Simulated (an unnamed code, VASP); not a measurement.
## One calculation of H3CCl, two programs

```
CELL_PARAMETERS angstrom
8.20313 0.00000 0.00000
0.00000 8.20313 0.00000
0.00000 0.00000 8.20313
ATOMIC_POSITIONS crystal
C 0.54707 0.24638 0.94391
C 0.98876 0.56002 0.26536
C 0.44113 0.73908 0.63272
C 0.66783 0.95246 0.27387
C 0.04897 0.16870 0.26180
C 0.04044 0.80784 0.91064
Cl 0.45847 0.35688 0.78053
Cl 0.99081 0.55345 0.48237
Cl 0.57101 0.77262 0.80438
Cl 0.69709 0.09483 0.43737
Cl 0.10742 0.97317 0.33963
Cl 0.20587 0.94697 0.92988
H 0.62083 0.14966 0.89183
H 0.62083 0.32936 0.01668
H 0.44869 0.19568 0.01646
H 0.99060 0.68678 0.22841
H 0.09661 0.49874 0.21999
H 0.87951 0.49842 0.22222
H 0.47261 0.82881 0.54083
H 0.46254 0.61642 0.58782
H 0.31445 0.75342 0.66971
H 0.53767 0.92803 0.26851
H 0.70901 0.00520 0.15886
H 0.73688 0.84241 0.30082
H 0.00058 0.23680 0.36401
H 0.15508 0.22863 0.20961
H 0.95523 0.15330 0.16921
H 0.98795 0.82467 0.79048
H 0.08749 0.68462 0.92461
H 0.95046 0.83369 0.00467
```

Alike in both runs: functional r2SCAN; dispersion D3(BJ); k mesh 1 × 1 × 1; occupations fermi-dirac, width 0.02 eV; no spin polarisation.

The unnamed code relaxed the structure, and its values are those at the end. VASP's run is a single point on that final structure, the one shown.

|  | VASP | unnamed code |
| --- | --- | --- |
| version | VASP 6.6.1 | unnamed code |
| potentials or method | VASP PAW PBE potentials, release 64 (C_h, Cl, H_h) | scalar-relativistic, plane waves, PAW |
| plane-wave cutoff (eV) | 1060 | 500 |
| valence electrons in the cell | 84 | 84 |

The unnamed code gave:

```
gap on the k mesh at the Fermi level (eV) : 5.92
rms of the force components (eV/Å)        : 0.072
```

Question: What did VASP give for the same quantities?

Answer: gap on the k mesh at the Fermi level (eV): 5.94; rms of the force components (eV/Å): 0.076.

VASP's potentials were made for PBE, not for r2SCAN. The unnamed code's warnings: dispersion damping borrowed, xc potential rough in thin density.

Cost of the runs:

|  | unnamed code | VASP |
| --- | --- | --- |
| wall time | 146 s | not given |
| run on | 1 thread | 1 core |
| processor | Arm Neoverse V2 | Intel Xeon Platinum 8259CL (Skylake/Cascade Lake) |
| launch command | `dft run input.yaml --threads 1 --pin off --max-ram 3072MiB --backend cpu --events-out ev --progress --plain --runs-dir out` | `mpirun -np 1 vasp_gam > vasp.out` |

Each run was timed once on a shared host, so it is rough. The unnamed code's time covers its whole relaxation, of 3 steps. The unnamed code was a development build. These times show the scale of the cost.
